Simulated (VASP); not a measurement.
# Al in VASP: single point with LDA

Aim: the single point of Al with LDA.

Everything below comes from runs of VASP 6.6.1. Logs are shortened: lines on timing, memory, paths and dates and some standing lists are left out, and cuts for length are marked.

## 1. The cell of the first run

The cell holds a slab with vacuum, 8 atoms: a = 4.069 Å, b = 4.069 Å, c = 28.006 Å, α = 90.00°, β = 90.00°, γ = 90.00°.

## 2. Single point, LDA

File INCAR:

```
PREC = Accurate
ENCUT = 400
EDIFF = 1E-6
ISMEAR = 1
SIGMA = 0.1
LREAL = False
LASPH = True
NELM = 120
ALGO = Normal
ISIF = 2
LWAVE = False
LCHARG = True
LDIPOL = True
IDIPOL = 3
DIPOL = 0.5 0.5 0.686
GGA = CA
LELF = True
LVHAR = True
LVACPOTAV = True
NBANDS = 22
GGA_COMPAT = False
NELMDL = -8
```

File KPOINTS:

```
Automatic mesh
0
Gamma
  8 8 1
```

File POSCAR:

```
Al
1.0
    4.0685612913      0.0000000000      0.0000000000
    0.0000000000      4.0685612913      0.0000000000
    0.0000000000      0.0000000000     28.0057952337
Al
8
Direct
    0.5000000000      0.0000000000      0.5764302655
    0.0000000000      0.5000000000      0.5764302655
    0.0000000000      1.0000000000      0.6501396126
    0.5000000000      0.5000000000      0.6522065647
    0.5000000000      1.0000000000      0.7229859578
    0.0000000000      0.5000000000      0.7229859578
    0.0000000000      1.0000000000      0.7953784057
    0.5000000000      0.5000000000      0.7954395539
```

Potentials or basis: VASP PAW LDA potentials, release 64 (Al).

Launch:

```console
$ cat potpaw_LDA.64/Al/POTCAR > POTCAR
$ mpirun -np 1 vasp_std > vasp.out
```

OUTCAR:

```text
PREC = Accurate
   ENCUT = 400
   EDIFF = 1E-6
   ISMEAR = 1
   LREAL = False
   LASPH = True
   NELM = 120
   ISIF = 2
   GGA = CA
   NELMDL = -8

 ion  position               nearest neighbor table
   1  0.500  0.000  0.576-   2 2.88   2 2.88   2 2.88   2 2.88   3 2.90   3 2.90   4 2.94   4 2.94

   2  0.000  0.500  0.576-   1 2.88   1 2.88   1 2.88   1 2.88   3 2.90   3 2.90   4 2.94   4 2.94

   3  0.000  0.000  0.650-   4 2.88   4 2.88   4 2.88   4 2.88   6 2.88   6 2.88   5 2.88   5 2.88
                             1 2.90   2 2.90   2 2.90   1 2.90
   4  0.500  0.500  0.652-   5 2.84   6 2.84   5 2.84   6 2.84   3 2.88   3 2.88   3 2.88   3 2.88
                             2 2.94   1 2.94   2 2.94   1 2.94
   5  0.500  0.000  0.723-   4 2.84   4 2.84   7 2.87   7 2.87   8 2.87   8 2.87   6 2.88   6 2.88
                             6 2.88   6 2.88   3 2.88   3 2.88
   6  0.000  0.500  0.723-   4 2.84   4 2.84   7 2.87   7 2.87   8 2.87   8 2.87   5 2.88   5 2.88
                             5 2.88   5 2.88   3 2.88   3 2.88
   7  0.000  0.000  0.795-   5 2.87   6 2.87   6 2.87   5 2.87   8 2.88   8 2.88   8 2.88   8 2.88

   8  0.500  0.500  0.795-   5 2.87   6 2.87   5 2.87   6 2.87   7 2.88   7 2.88   7 2.88   7 2.88

  LATTYP: Found a simple tetragonal cell.
 ALAT       =     4.0685612913
 C/A-ratio  =     6.8834640131

  Lattice vectors:

 A1 = (   4.0685612913,   0.0000000000,   0.0000000000)
 A2 = (   0.0000000000,   4.0685612913,   0.0000000000)
 A3 = (   0.0000000000,   0.0000000000,  28.0057952337)

Analysis of symmetry for initial positions (statically):
=====================================================================
 Subroutine PRICEL returns:
 Original cell was already a primitive cell.

 Routine SETGRP: Setting up the symmetry group for a
 simple tetragonal supercell.

 Subroutine GETGRP returns: Found  8 space group operations
 (whereof  8 operations were pure point group operations)
 out of a pool of 16 trial point group operations.

The static configuration has the point symmetry C_4v.

Analysis of symmetry for dynamics (positions and initial velocities):
=====================================================================
 Subroutine PRICEL returns:
 Original cell was already a primitive cell.

 Routine SETGRP: Setting up the symmetry group for a
 simple tetragonal supercell.

 Subroutine GETGRP returns: Found  8 space group operations
 (whereof  8 operations were pure point group operations)
 out of a pool of 16 trial point group operations.

The dynamic configuration has the point symmetry C_4v.

 Subroutine INISYM returns: Found  8 space group operations
 (whereof  8 operations are pure point group operations),
 and found     1 'primitive' translations

----------------------------------------------------------------------------------------

                                     Primitive cell

  volume of cell :     463.5853

  direct lattice vectors                    reciprocal lattice vectors
     4.068561291  0.000000000  0.000000000     0.245787129  0.000000000  0.000000000
     0.000000000  4.068561291  0.000000000     0.000000000  0.245787129  0.000000000
     0.000000000  0.000000000 28.005795234     0.000000000  0.000000000  0.035706895

  length of vectors
     4.068561291  4.068561291 28.005795234     0.245787129  0.245787129  0.035706895

  position of ions in fractional coordinates (direct lattice)
     0.500000000  0.000000000  0.576430266
     0.000000000  0.500000000  0.576430266
     0.000000000  0.000000000  0.650139613
     0.500000000  0.500000000  0.652206565
     0.500000000  0.000000000  0.722985958
     0.000000000  0.500000000  0.722985958
     0.000000000  0.000000000  0.795378406
     0.500000000  0.500000000  0.795439554

  ion indices of the primitive-cell ions
   primitive index   ion index
                 1           1
                 2           2
                 3           3
                 4           4
                 5           5
                 6           6
                 7           7
                 8           8

----------------------------------------------------------------------------------------

 KPOINTS: Automatic mesh

Automatic generation of k-mesh.
 Grid dimensions read from file:
 generate k-points for:    8    8    1

 Generating k-lattice:

  Cartesian coordinates                     Fractional coordinates (reciprocal lattice)
     0.030723391  0.000000000  0.000000000     0.125000000  0.000000000  0.000000000
     0.000000000  0.030723391  0.000000000     0.000000000  0.125000000  0.000000000
     0.000000000  0.000000000  0.035706895     0.000000000  0.000000000  1.000000000

  Length of vectors
     0.030723391  0.030723391  0.035706895

  Shift w.r.t. Gamma in fractional coordinates (k-lattice)
     0.000000000  0.000000000  0.000000000

 Subroutine IBZKPT returns following result:
 ===========================================

 Found     15 irreducible k-points:

 Following reciprocal coordinates:
            Coordinates               Weight
  0.000000  0.000000  0.000000      1.000000
  0.125000  0.000000  0.000000      4.000000
  0.250000  0.000000  0.000000      4.000000
  0.375000  0.000000  0.000000      4.000000
  0.500000  0.000000  0.000000      2.000000
  0.125000  0.125000  0.000000      4.000000
  0.250000  0.125000  0.000000      8.000000
  0.375000  0.125000  0.000000      8.000000
  0.500000  0.125000  0.000000      4.000000
  0.250000  0.250000  0.000000      4.000000
  0.375000  0.250000  0.000000      8.000000
  0.500000  0.250000  0.000000      4.000000
  0.375000  0.375000  0.000000      4.000000
  0.500000  0.375000  0.000000      4.000000
  0.500000  0.500000  0.000000      1.000000
   k-points           NKPTS =     15   k-points in BZ     NKDIM =     15   number of bands    NBANDS=     22
   number of dos      NEDOS =    301   number of ions     NIONS =      8
   total plane-waves  NPLWV = 150528
   dimension x,y,z NGX =    28 NGY =   28 NGZ =  192
   dimension x,y,z NGXF=    56 NGYF=   56 NGZF=  384
   ions per type =               8
   NGX,Y,Z   is equivalent  to a cutoff of  11.44, 11.44, 11.40 a.u.
   NGXF,Y,Z  is equivalent  to a cutoff of  22.88, 22.88, 22.79 a.u.
 SYSTEM =  unknown system
   PREC   = accura    normal or accurate (medium, high low for compatibility)
   ISTART =      0    job   : 0-new  1-cont  2-samecut
   ICHARG =      2    charge: 1-file 2-atom 10-const
   ISPIN  =      1    spin polarized calculation?
   LNONCOLLINEAR =      F non collinear calculations
   LSORBIT =      F    spin-orbit coupling
   LASPH  =      T    aspherical Exc in radial PAW
   ENCUT  =  400.0 eV  29.40 Ry    5.42 a.u.   6.63  6.63 45.67*2*pi/ulx,y,z
   NELM   =    120;   NELMIN=  2; NELMDL= -8     # of ELM steps
   EDIFF  = 0.1E-05   stopping-criterion for ELM
   LREAL  =      F    real-space projection
   EDIFFG = 0.1E-04   stopping-criterion for IOM
   NSW    =      0    number of steps for IOM
   IBRION =     -1    ionic relax: 0-MD 1-quasi-New 2-CG
   NFREE  =      0    steps in history (QN), initial steepest desc. (CG)
   ISIF   =      2    stress and relaxation
   ISYM   =      2    0-nonsym 1-usesym 2-fastsym
   POTIM  = 0.5000    time-step for ionic-motion
   TEBEG  =    0.0;   TEEND  =   0.0 temperature during run
   PSTRESS=    0.0 pullay stress
   NELECT =      24.0000    total number of electrons
   NUPDOWN=      -1.0000    fix difference up-down
   EMIN   =  10.00;   EMAX   =-10.00  energy-range for DOS
   EFERMI =   0.00;   METHOD = LEGACY
   ISMEAR =     1;   SIGMA  =   0.10  broadening in eV -4-tet -1-fermi 0-gaus
   EFERMI_NEDOS =   21; number of points for ismear=-14 and -15
   IALGO  =     38    algorithm
   IMIX   =      4    mixing-type and parameters
     AMIX     =   0.40;   BMIX     =  1.00
     AMIX_MAG =   1.60;   BMIX_MAG =  1.00
  volume/ion in A,a.u.               =      57.95       391.05
  Fermi-wavevector in a.u.,A,eV,Ry     =   0.610148  1.153013  5.065189  0.372281
  Thomas-Fermi vector in A             =   1.665603
   LORBIT       =      0    0 simple, 1 ext, 2 COOP (PROOUT), +10 PAW based schemes
   GGA     = CA    functional components
   LHFCALC =     F    Hartree Fock is set to
   AEXX    =    0.0000 exact exchange contribution
   IVDW    =     0    specifies the selected vdW correction
   LEPSILON=     F    determine dielectric tensor
   LRPA    =     F    only Hartree local field effects (RPA)
 non-spin polarized calculation
 Methfessel and Paxton  Order N= 1 SIGMA  =   0.10
  energy-cutoff  :      400.00
  volume of cell :      463.59
 maximum number of plane-waves:      8473
 NGX is ok and might be reduce to    28

 dipolmoment           0.000000      0.000000     -0.044541 electrons x Angstroem

 number of electron      23.9999999 magnetization

 dipolmoment           0.000000      0.000000      0.001967 electrons x Angstroem

 Free energy of the ion-electron system (eV)
  ---------------------------------------------------
  ext. energy  EPLUGINS =         0.00000000
  ---------------------------------------------------
  free energy    TOTEN  =       -31.11545921 eV

  energy without entropy =      -31.11302782  energy(sigma->0) =      -31.11464875

 E-fermi :  -0.9369     XC(G=0):  -3.7257

 val. band max:       -0.9583851802   @ k =   0.5000   0.2500   0.0000
 cond. band min:      -0.9005328468   @ k =   0.5000   0.5000   0.0000
 fundamental gap:      0.0578523333
 Fermi energy:        -0.9368819866

 k-point     1 :       0.0000    0.0000    0.0000
  band No.  band energies     occupation
      1     -11.3928      2.00000
      2      -9.9870      2.00000
      3      -7.9246      2.00000
      4      -5.1432      2.00000
      5      -3.3168      2.00000
      6      -3.3168      2.00000
[... 14 lines left out ...]
     21       2.5524      0.00000
     22       3.4710      0.00000

 k-point     2 :       0.1250    0.0000    0.0000
  band No.  band energies     occupation
      1     -11.2539      2.00000
      2      -9.8492      2.00000
      3      -7.7882      2.00000
      4      -5.0079      2.00000
      5      -4.7750      2.00000
      6      -3.4277      2.00000
[... 14 lines left out ...]
     21       2.7642      0.00000
     22       2.9660      0.00000

 k-point     3 :       0.2500    0.0000    0.0000
  band No.  band energies     occupation
      1     -10.8379      2.00000
      2      -9.4365      2.00000
      3      -7.3802      2.00000
      4      -6.4800      2.00000
      5      -5.1131      2.00000
      6      -4.6022      2.00000
[... 14 lines left out ...]
     21       2.6886      0.00000
     22       3.0311      0.00000

 k-point     4 :       0.3750    0.0000    0.0000
  band No.  band energies     occupation
      1     -10.1472      2.00000
      2      -8.7513      2.00000
      3      -7.9602      2.00000
      4      -6.7023      2.00000
      5      -6.5802      2.00000
      6      -4.5577      2.00000
[... 14 lines left out ...]
     21       2.6068      0.00000
     22       3.0918      0.00000

 k-point     5 :       0.5000    0.0000    0.0000
  band No.  band energies     occupation
      1      -9.1952      2.00000
      2      -9.1768      2.00000
      3      -7.8097      2.00000
      4      -7.7843      2.00000
      5      -5.7614      2.00000
      6      -5.7565      2.00000
[... 192 lines left out ...]
 k-point    13 :       0.3750    0.3750    0.0000
  band No.  band energies     occupation
      1      -8.9127      2.00000
      2      -7.5272      2.00000
      3      -6.7553      2.00000
      4      -6.7359      2.00000
      5      -5.4949      2.00000
      6      -5.3792      2.00000
[... 14 lines left out ...]
     21       3.9617      0.00000
     22       5.0426      0.00000

 k-point    14 :       0.5000    0.3750    0.0000
  band No.  band energies     occupation
      1      -7.9693      2.00000
      2      -7.9505      2.00000
      3      -6.5953      2.00000
      4      -6.5734      2.00000
      5      -5.8072      2.00000
      6      -5.7926      2.00000
[... 14 lines left out ...]
     21       4.0337      0.00000
     22       4.0626      0.00000

 k-point    15 :       0.5000    0.5000    0.0000
  band No.  band energies     occupation
      1      -7.0436      2.00000
      2      -7.0044      2.00000
      3      -7.0044      2.00000
      4      -7.0043      2.00000
      5      -5.6598      2.00000
      6      -5.6461      2.00000
[... 14 lines left out ...]
     21       4.8615      0.00000
     22       4.8620      0.00000

------------------------ aborting loop because EDIFF is reached ----------------------------------------

  FORCE on cell =-STRESS in cart. coord.  units (eV):
  Direction    XX          YY          ZZ          XY          YZ          ZX
  --------------------------------------------------------------------------------------
  -------------------------------------------------------------------------------------
  Total       -7.3553503     -7.3553503     -1.3430378      0.0000000      0.0000000      0.0000000
  in kB      -25.4205128    -25.4205128     -4.6416158      0.0000000      0.0000000      0.0000000
  external PRESSURE =     -18.4942138 kB  Pullay stress =       0.0000000 kB

 VOLUME and BASIS-vectors are now :
 -----------------------------------------------------------------------------
  energy-cutoff  :      400.00
  volume of cell :      463.59
      direct lattice vectors                 reciprocal lattice vectors
     4.068561291  0.000000000  0.000000000     0.245787129  0.000000000  0.000000000
     0.000000000  4.068561291  0.000000000     0.000000000  0.245787129  0.000000000
     0.000000000  0.000000000 28.005795234     0.000000000  0.000000000  0.035706895

 POSITION                                       TOTAL-FORCE (eV/Angst)
 -----------------------------------------------------------------------------------
      2.03428      0.00000     16.14339         0.000000      0.000000      0.163966
      0.00000      2.03428     16.14339         0.000000      0.000000      0.163966
      0.00000      0.00000     18.20768         0.000000      0.000000      0.054371
      2.03428      2.03428     18.26556        -0.000000      0.000000     -0.136110
      2.03428      0.00000     20.24780        -0.000000      0.000000     -0.087995
      0.00000      2.03428     20.24780         0.000000     -0.000000     -0.087995
      0.00000      0.00000     22.27520         0.000000      0.000000     -0.037885
      2.03428      2.03428     22.27692         0.000000     -0.000000     -0.032316
 -----------------------------------------------------------------------------------
    total drift:                               -0.000000      0.000000      0.000030

  FREE ENERGIE OF THE ION-ELECTRON SYSTEM (eV)
  ---------------------------------------------------
  free  energy   TOTEN  =       -31.1154592128 eV

  energy  without entropy=      -31.1130278174  energy(sigma->0) =      -31.11464875

 vacuum level on the upper side and lower side of the slab         3.557         3.535
```

It took 4 min on 1 thread of Intel Xeon (Emerald Rapids), shared host; peak memory 0.32 GiB.

Results:

- Free energy: -31.1155 eV
- Largest force: 0.164 eV/Å
- Band gap on the k mesh: zero (bands 12 and 13 overlap by 1.50 eV)

Forces on the atoms (eV/Å):
```
Al   0.000  0.000  0.164
Al   0.000  0.000  0.164
Al   0.000  0.000  0.054
Al   0.000  0.000 -0.136
Al   0.000  0.000 -0.088
Al   0.000  0.000 -0.088
Al   0.000  0.000 -0.038
Al   0.000  0.000 -0.032
```

Levels at points of the mesh, in eV from the Fermi level:
```csv
k point,band 10,band 11,band 12,band 13,band 14,band 15
"(0.00, 0.00, 0.00)",-1.07,-1.07,0.28,0.32,0.84,0.84
"(0.50, 0.00, 0.00)",-0.32,0.16,0.16,0.96,1.00,1.02
"(0.50, 0.50, 0.00)",-2.72,-2.69,-2.68,0.04,0.04,0.06
```

The gap in the log of VASP goes by the Fermi energy; the results here count the filled bands.